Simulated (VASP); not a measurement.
# Zn25O23 (a cell with a defect) in VASP: a series of runs

Zn25O23 (a cell with a defect) is run at these levels: PBE; tasks: single point, relaxation of the atoms.

Program: VASP 6.6.1. These are calculated values, not measurements. Logs are shortened: lines on timing, memory, paths and dates and some standing lists are left out, and cuts for length are marked.

## Step 1: The cell of the first run

The cell holds a defect, 48 atoms: a = 8.428 Å, b = 8.428 Å, c = 8.428 Å, α = 84.74°, β = 84.74°, γ = 84.74°.

## Step 2: Single point, PBE, collinear spin

File INCAR:

```
SYSTEM = Zn25O23
  PREC = Accurate
  ENCUT = 520
  EDIFF = 1E-7
  ISMEAR = 0
  SIGMA = 0.01
  LREAL = Auto
  LASPH = .TRUE.
  NELM = 150
  ALGO = Normal
  ISIF = 2
  LWAVE = .FALSE.
  LCHARG = .FALSE.
  ISPIN = 2
  MAGMOM = 0.2 0 0 0 0 0 0 0 0 0 0 0 0 0 0 0 0.2 0 0 0 0 0.2 0.2 0 0.2 0 0 0 0 0 0 0 0 0 0 0 0 0 0 0 0 0 0 0 0 0 0 0
  LORBIT = 11
  GGA = PE
  NELECT = 439.0
  NBANDS = 253
  LUSENCCL = .FALSE.
```

File KPOINTS:

```
Automatic mesh
0
Gamma
  2 2 2
  0.5 0.5 0.5
```

File POSCAR:

```
Zn25O23
1.0
   -3.2793907958      5.6800714764      5.2932332175
   -3.2793907959     -5.6800714763      5.2932332175
    6.5587815918     -0.0000000001      5.2932332175
Zn O
25 23
Direct
    0.3072870168      0.6406203501      0.4739536835
    0.6602369192      0.5004824018      0.3299606430
    0.0150867819      0.8333857493      0.6692573822
    0.1671490685      0.4966273097      0.8269035858
    0.5000524159      0.8359240489      0.1817534485
    0.1632939764     -0.0064297475      0.3338157352
    0.5025907156      0.3484201152      0.6667190826
    0.8411591036      0.6646306397     -0.0000379016
    0.8332954317      0.1744924370      0.4979639730
    0.3312973063      0.1666287651      0.0078257703
    0.6624193581     -0.0042473086      0.8290860247
   -0.0036290749      0.3297042584      0.1630375917
    0.3272560133      0.4889311057      0.1593158552
    0.6670883282      0.3269156456      0.0036503277
   -0.0073508115      0.6605893466      0.3222644390
    0.1555977724      0.3259825219      0.4939226799
    0.5128603056      0.6558405894      0.8800489301
    0.1734491822      0.8337504329     -0.0002712596
    0.5004170996      0.1663954071      0.3401158488
    0.8330620738      0.5067825155      0.6670837663
    0.8369836610      0.0004216616      0.1602489790
    0.3225072561      0.0467155968      0.6795269722
    0.7133822634      0.8461936389      0.4891739227
   -0.0064176877      0.1703169944      0.8337549949
    0.4543956553      0.7877289886      0.6210623219
    0.7897938241      0.6237852592      0.4561252283
    0.1298822397      0.9664208276      0.7966032363
    0.2904519259      0.6227918950      0.9564604907
    0.6330874943      0.9632699030      0.2965489064
    0.2894585616      0.1231271574      0.4571185926
    0.6299365696      0.4632155731      0.7997541609
    0.9647102548      0.7950548728      0.1208895938
    0.9542229271      0.2980435881      0.6283882061
    0.4617215394      0.2875562604      0.1313769215
    0.7907081131      0.1240414464      0.9573747798
    0.1230483492      0.4563816825      0.2897150158
    0.4555089944      0.6182533977      0.2759325325
    0.7922882666      0.4594582889      0.1256306401
    0.1092658658      0.7888423277      0.4515867311
    0.2849200644      0.4425991991      0.6221756610
    0.6353874351      0.7986442471      0.9778170273
    0.2953775416      0.9584199872      0.1292697121
    0.6250866539      0.2959363787      0.4620442083
    0.9626030454      0.6287108750      0.7917533205
    0.9589639734      0.1256215999      0.2927916223
    0.4653109137      0.1444836940      0.8020541018
    0.8111503606      0.9687207685      0.6319775804
    0.1261249556      0.2922973068      0.9589549333
```

Potentials or basis: VASP PAW PBE potentials, release 64 (Zn, O).

Run with:

```
cat potpaw_PBE.64/Zn/POTCAR potpaw_PBE.64/O/POTCAR > POTCAR
mpirun -np 1 vasp_std > vasp.out
```

OUTCAR:

```text
SYSTEM = Zn25O23
   PREC = Accurate
   ENCUT = 520
   EDIFF = 1E-7
   ISMEAR = 0
   LREAL = Auto
   LASPH = .TRUE.
   NELM = 150
   ISIF = 2
   ISPIN = 2
   LORBIT = 11
   GGA = PE
   NELECT = 439.0

 ion  position               nearest neighbor table
   1  0.307  0.641  0.474-  40 2.00  39 2.00  37 2.00  25 2.34  16 3.03  13 3.03  15 3.03
   2  0.660  0.500  0.330-  37 1.98  43 2.00  38 2.00  26 2.01
   3  0.015  0.833  0.669-  39 1.99  27 1.99  44 1.99  47 2.01
   4  0.167  0.497  0.827-  40 1.98  44 2.00  48 2.00  28 2.01
   5  0.500  0.836  0.182-  37 1.99  29 1.99  42 1.99  41 2.01
   6  0.163  0.994  0.334-  39 1.98  42 2.00  45 2.00  30 2.01
   7  0.503  0.348  0.667-  40 1.99  31 1.99  43 1.99  46 2.01
   8  0.841  0.665  1.000-  44 1.98  32 1.99  41 2.00  38 2.00  17 3.04
   9  0.833  0.174  0.498-  43 1.98  33 1.99  47 2.00  45 2.00  23 3.04
  10  0.331  0.167  0.008-  42 1.98  34 1.99  46 2.00  48 2.00  22 3.04
  11  0.662  0.996  0.829-  47 2.00  41 2.00  46 2.00  35 2.04
  12  0.996  0.330  0.163-  48 1.99  38 1.99  45 1.99  36 2.01
  13  0.327  0.489  0.159-  34 1.97  37 1.98  36 1.98  28 1.99  17 3.01   1 3.03
  14  0.667  0.327  0.004-  35 1.97  34 1.99  31 2.01  38 2.01
  15  0.993  0.661  0.322-  32 1.97  39 1.98  36 1.98  26 1.99  23 3.01   1 3.03
  16  0.156  0.326  0.494-  33 1.97  40 1.98  36 1.98  30 1.99  22 3.01   1 3.03
  17  0.513  0.656  0.880-  41 1.94  28 1.96  31 1.96  25 2.43  13 3.01   8 3.04
  18  0.173  0.834  1.000-  32 1.99  42 1.99  28 2.00  27 2.00
[... 28 lines left out ...]
  47  0.811  0.969  0.632-  23 1.94   9 2.00  11 2.00   3 2.01
  48  0.126  0.292  0.959-  12 1.99  10 2.00   4 2.00  24 2.01

  LATTYP: Found a trigonal (rhomboedric) cell.
 ALAT       =     8.4282817860
 COS(alpha) =     0.0916368598

  Lattice vectors:

 A1 = (  -3.2793907958,   5.6800714764,   5.2932332175)
 A2 = (  -3.2793907959,  -5.6800714763,   5.2932332175)
 A3 = (   6.5587815918,  -0.0000000001,   5.2932332175)

Analysis of symmetry for initial positions (statically):
=====================================================================
 Subroutine PRICEL returns:
 Original cell was already a primitive cell.

 Routine SETGRP: Setting up the symmetry group for a
 trigonal (rhombohedral) supercell.

 Subroutine GETGRP returns: Found  3 space group operations
 (whereof  1 operations were pure point group operations)
 out of a pool of 12 trial point group operations.

The static configuration has the point symmetry C_1 .
 The point group associated with its full space group is C_3 .

Analysis of symmetry for dynamics (positions and initial velocities):
=====================================================================
 Subroutine PRICEL returns:
 Original cell was already a primitive cell.

 Routine SETGRP: Setting up the symmetry group for a
 trigonal (rhombohedral) supercell.

 Subroutine GETGRP returns: Found  3 space group operations
 (whereof  1 operations were pure point group operations)
 out of a pool of 12 trial point group operations.

The dynamic configuration has the point symmetry C_1 .
 The point group associated with its full space group is C_3 .

Analysis of structural, dynamic, and magnetic symmetry:
=====================================================================
 Subroutine PRICEL returns:
 Original cell was already a primitive cell.

 Routine SETGRP: Setting up the symmetry group for a
 trigonal (rhombohedral) supercell.

 Subroutine GETGRP returns: Found  3 space group operations
 (whereof  1 operations were pure point group operations)
 out of a pool of 12 trial point group operations.

The overall configuration has the point symmetry C_1 .
 The point group associated with its full space group is C_3 .

 Subroutine INISYM returns: Found  3 space group operations
 (whereof  1 operations are pure point group operations),
 and found     1 'primitive' translations

----------------------------------------------------------------------------------------

                                     Primitive cell

  volume of cell :     591.5879

  direct lattice vectors                    reciprocal lattice vectors
[... 142 lines left out ...]
   dimension x,y,z NGXF=   128 NGYF=  128 NGZF=  128
   ions per type =              25  23
   NGX,Y,Z   is equivalent  to a cutoff of  12.62, 12.62, 12.62 a.u.
   NGXF,Y,Z  is equivalent  to a cutoff of  25.25, 25.25, 25.25 a.u.
 SYSTEM =  Zn25O23
   PREC   = accura    normal or accurate (medium, high low for compatibility)
   ISTART =      0    job   : 0-new  1-cont  2-samecut
   ICHARG =      2    charge: 1-file 2-atom 10-const
   ISPIN  =      2    spin polarized calculation?
   LNONCOLLINEAR =      F non collinear calculations
   LSORBIT =      F    spin-orbit coupling
   LASPH  =      T    aspherical Exc in radial PAW
   ENCUT  =  520.0 eV  38.22 Ry    6.18 a.u.  15.67 15.67 15.67*2*pi/ulx,y,z
   NELM   =    150;   NELMIN=  2; NELMDL= -5     # of ELM steps
   EDIFF  = 0.1E-06   stopping-criterion for ELM
   LREAL  =      T    real-space projection
   EDIFFG = 0.1E-05   stopping-criterion for IOM
   NSW    =      0    number of steps for IOM
   IBRION =     -1    ionic relax: 0-MD 1-quasi-New 2-CG
   NFREE  =      0    steps in history (QN), initial steepest desc. (CG)
   ISIF   =      2    stress and relaxation
   ISYM   =      2    0-nonsym 1-usesym 2-fastsym
   POTIM  = 0.5000    time-step for ionic-motion
   TEBEG  =    0.0;   TEEND  =   0.0 temperature during run
   PSTRESS=    0.0 pullay stress
   NELECT =     439.0000    total number of electrons
   NUPDOWN=      -1.0000    fix difference up-down
   EMIN   =  10.00;   EMAX   =-10.00  energy-range for DOS
   EFERMI =   0.00;   METHOD = LEGACY
   ISMEAR =     0;   SIGMA  =   0.01  broadening in eV -4-tet -1-fermi 0-gaus
   EFERMI_NEDOS =   21; number of points for ismear=-14 and -15
   IALGO  =     38    algorithm
   IMIX   =      4    mixing-type and parameters
     AMIX     =   0.40;   BMIX     =  1.00
     AMIX_MAG =   1.60;   BMIX_MAG =  1.00
  volume/ion in A,a.u.               =      12.32        83.17
  Fermi-wavevector in a.u.,A,eV,Ry     =   1.482142  2.800843 29.888544  2.196746
  Thomas-Fermi vector in A             =   2.595965
   LORBIT       =     11    0 simple, 1 ext, 2 COOP (PROOUT), +10 PAW based schemes
   GGA     = PE    functional components
   LHFCALC =     F    Hartree Fock is set to
   AEXX    =    0.0000 exact exchange contribution
   IVDW    =     0    specifies the selected vdW correction
   LEPSILON=     F    determine dielectric tensor
   LRPA    =     F    only Hartree local field effects (RPA)
 spin polarized calculation
 Gauss-broadening in eV      SIGMA  =   0.01
  energy-cutoff  :      520.00
  volume of cell :      591.59
 maximum number of plane-waves:     15929
 NGX is ok and might be reduce to    64

 number of electron     439.0000010 magnetization       0.4999752

 Free energy of the ion-electron system (eV)
  ---------------------------------------------------
  ext. energy  EPLUGINS =         0.00000000
  ---------------------------------------------------
  free energy    TOTEN  =      -200.74521802 eV

  energy without entropy =     -200.74328974  energy(sigma->0) =     -200.74425388

 E-fermi :   3.2873     XC(G=0): -10.8739

 val. band max:        3.1135243287   @ k =  -0.2500   0.2500   0.2500
 cond. band min:       3.2903619760   @ k =  -0.2500   0.2500   0.2500
 fundamental gap:      0.1768376473
 Fermi energy:         3.2873162740

 spin component 1

 k-point     1 :       0.2500    0.2500    0.2500
  band No.  band energies     occupation
      1     -16.8465      1.00000
      2     -16.6235      1.00000
      3     -16.5912      1.00000
      4     -16.5464      1.00000
      5     -16.4558      1.00000
      6     -16.4447      1.00000
[... 457 lines left out ...]
    230       6.3175      0.00000
    231       6.5661      0.00000
 Fermi energy:         3.2873162740

 spin component 2

 k-point     1 :       0.2500    0.2500    0.2500
  band No.  band energies     occupation
      1     -16.8372      1.00000
      2     -16.6116      1.00000
      3     -16.5849      1.00000
      4     -16.5360      1.00000
      5     -16.4481      1.00000
      6     -16.4388      1.00000
[... 457 lines left out ...]
    230       6.3399      0.00000
    231       6.5815      0.00000
 [bands above 231 left out]

------------------------ aborting loop because EDIFF is reached ----------------------------------------

  FORCE on cell =-STRESS in cart. coord.  units (eV):
  Direction    XX          YY          ZZ          XY          YZ          ZX
  --------------------------------------------------------------------------------------
  -------------------------------------------------------------------------------------
  Total       25.1265110     25.1265110     32.1692298     -0.0000002     -0.0000000      0.0000000
  in kB       68.0492771     68.0492771     87.1228335     -0.0000005     -0.0000000      0.0000000
  external PRESSURE =      74.4071292 kB  Pullay stress =       0.0000000 kB

 VOLUME and BASIS-vectors are now :
 -----------------------------------------------------------------------------
  energy-cutoff  :      520.00
  volume of cell :      591.59
      direct lattice vectors                 reciprocal lattice vectors
    -3.279390796  5.680071476  5.293233218    -0.050822448  0.088027061  0.062973483
    -3.279390796 -5.680071476  5.293233218    -0.050822448 -0.088027061  0.062973483
     6.558781592 -0.000000000  5.293233218     0.101644895 -0.000000000  0.062973483

 POSITION                                       TOTAL-FORCE (eV/Angst)
 -----------------------------------------------------------------------------------
      0.00000     -1.89336      7.52624         0.000000      0.000000      0.039573
     -1.64231      0.90742      7.89052         0.001429     -0.000080      0.004565
      1.60704     -4.64800      8.03370        -0.000330      0.005864      0.001082
      3.24670     -1.87146      7.89052        -0.000784     -0.001198      0.004565
     -3.18911     -1.90777      8.03370         0.005243     -0.002646      0.001082
     -1.60439     -4.71603      7.89052        -0.000645      0.001278      0.004565
[... 40 lines left out ...]
     -1.69189     -0.89501     12.76648         0.014100     -0.004529      0.037107
      4.91741     -0.94387      7.29078        -0.006360      0.004724     -0.005226
 -----------------------------------------------------------------------------------
    total drift:                                0.000426     -0.000485     -0.017380

  FREE ENERGIE OF THE ION-ELECTRON SYSTEM (eV)
  ---------------------------------------------------
  free  energy   TOTEN  =      -200.7452180160 eV

  energy  without entropy=     -200.7432897370  energy(sigma->0) =     -200.74425388

 total charge

# of ion       s       p       d       tot
------------------------------------------
    1        0.552   0.463   9.841  10.857
    2        0.461   0.464   9.893  10.818
    3        0.463   0.467   9.893  10.823
    4        0.461   0.464   9.893  10.818
    5        0.463   0.467   9.893  10.823
    6        0.461   0.464   9.893  10.818
[... 40 lines left out ...]
   47        1.564   3.441   0.000   5.005
   48        1.558   3.439   0.000   4.998
--------------------------------------------------
tot         48.125  90.817 247.014 385.956

 magnetization (x)

# of ion       s       p       d       tot
------------------------------------------
    1        0.027   0.022   0.008   0.057
    2       -0.000   0.000   0.000   0.000
    3        0.000   0.000   0.000   0.001
    4       -0.000   0.000   0.000   0.000
    5        0.000   0.000   0.000   0.001
    6       -0.000   0.000   0.000   0.000
[... 40 lines left out ...]
   47        0.002   0.011   0.000   0.014
   48       -0.000   0.000   0.000   0.000
--------------------------------------------------
tot          0.055   0.226   0.021   0.302
```

It took 2.9 min on 1 × NVIDIA H100 80GB with 1 thread of AMD EPYC 7R13 (Zen 3), shared host; peak memory 1.8 GiB.

Results:

```
Free energy                                           : -200.7452 eV
Largest force                                         : 0.040 eV/Å
Net moment                                            : 0.50 μB per cell
Site moments                                          : Zn +0.06, +0.00, -0.00, +0.01 (each value once); O +0.00, -0.00, +0.02, +0.01 (each value once) μB
Valence electrons inside the program's atomic spheres : Zn 10.86, 10.82, 10.84, 10.78, 10.87, 10.88 (each value once); O 5.00, 5.01 (each value once)
```

Forces in eV/Å, atoms in the order of the input:
```
Zn   0.000  0.000  0.040
Zn   0.001  0.000  0.005
Zn   0.000  0.006  0.001
Zn  -0.001 -0.001  0.005
Zn   0.005 -0.003  0.001
Zn  -0.001  0.001  0.005
Zn  -0.005 -0.003  0.001
Zn   0.000  0.003 -0.006
Zn  -0.003 -0.001 -0.006
Zn   0.002 -0.002 -0.006
Zn   0.000  0.000 -0.004
Zn   0.000  0.000  0.004
Zn  -0.002 -0.002 -0.004
Zn   0.001 -0.009  0.006
Zn   0.003 -0.001 -0.004
Zn  -0.001  0.003 -0.004
Zn  -0.007 -0.007 -0.016
Zn  -0.004  0.006 -0.002
Zn   0.007  0.000 -0.002
Zn  -0.004 -0.006 -0.002
Zn   0.007  0.005  0.006
Zn  -0.002  0.009 -0.016
Zn   0.009 -0.002 -0.016
Zn  -0.008  0.004  0.006
Zn   0.000  0.000 -0.023
O    0.013  0.007 -0.016
O    0.010 -0.002  0.002
O    0.000 -0.015 -0.016
O   -0.007 -0.008  0.002
O   -0.012  0.008 -0.016
O   -0.003  0.010  0.002
O   -0.005 -0.006  0.003
O    0.007 -0.002  0.003
O   -0.002  0.007  0.003
O    0.000  0.000 -0.017
O    0.000  0.000 -0.009
O   -0.010  0.000 -0.002
O   -0.001 -0.008 -0.005
O    0.005 -0.009 -0.002
O    0.005  0.008 -0.002
O   -0.011 -0.010  0.037
O   -0.002  0.004  0.001
O    0.004  0.000  0.001
O   -0.002 -0.004  0.001
O    0.007  0.003 -0.005
O   -0.003  0.014  0.037
O    0.014 -0.005  0.037
O   -0.006  0.005 -0.005
```

Levels at points of the mesh, in eV from the Fermi level:
Spin up:
| k point | band 217 | band 218 | band 219 | band 220 | band 221 | band 222 |
| --- | --- | --- | --- | --- | --- | --- |
| (0.25, 0.25, 0.25) | -2.51 | -2.48 | -0.65 | 0.15 | 0.26 | 0.43 |
Spin down:
| k point | band 217 | band 218 | band 219 | band 220 | band 221 | band 222 |
| --- | --- | --- | --- | --- | --- | --- |
| (0.25, 0.25, 0.25) | -2.50 | -2.47 | -0.56 | 0.22 | 0.32 | 0.58 |

Caveat: the k points lie up to 0.38 Å⁻¹ apart; the cell carries a net charge on a neutralising background, which shifts energy and pressure; the cell is charged against a uniform background, so pressure and absolute levels hang on convention.

(Continued in part 2 of 2.)
